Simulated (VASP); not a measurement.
# Ni: single point with revPBE

Crystal: Ni.

```
Ni
1.0
    -1.40754    1.40754    1.40754
     1.40754   -1.40754    1.40754
     1.40754    1.40754   -1.40754
Ni
1
Direct
  0.00000 0.00000 0.00000
```

- Program: VASP 6.6.1
- Task: single point
- Functional: revPBE
- Potentials or basis: VASP PAW PBE potentials, release 64 (Ni)
- Cutoff: 520 eV
- k mesh: 16 × 16 × 16
- Occupations: fermi-dirac, width 0.1 eV
- Spin: no spin polarisation
- Dipole correction: no
- Further INCAR settings: ALGO = Normal; EDIFF = 1e-06; NBANDS = 11

| Item | Value |
| --- | --- |
| Pressure | 0.1 GPa |
| Band gap on the k mesh | zero (band 5 reaches 9.30 eV, above the bottom of band 6 at 8.33 eV) |

Levels at points of the mesh, in eV from the Fermi level:
```
           k point  band 2  band 3  band 4  band 5  band 6  band 7  band 8  band 9
(0.00, 0.00, 0.00)   -1.83   -1.83   -1.83   -0.56   -0.56   26.18   26.18   26.18
(0.50, 0.00, 0.00)   -2.74   -0.60   -0.41    0.36    0.37    6.54   18.91   19.84
(0.50, 0.50, 0.50)   -3.81    0.15    0.15    0.15    9.73    9.73    9.73   15.51
```

Wall time 14 s on 1 thread of Intel Xeon 8259CL, on a shared host, peak memory 0.13 GiB.

Caveat: the PAW data sets were made with another functional, which shifts forces and pressure a little; the run has no spin polarisation. Spin polarisation is off, so any magnetic state and its effect on volume and gap are missing.
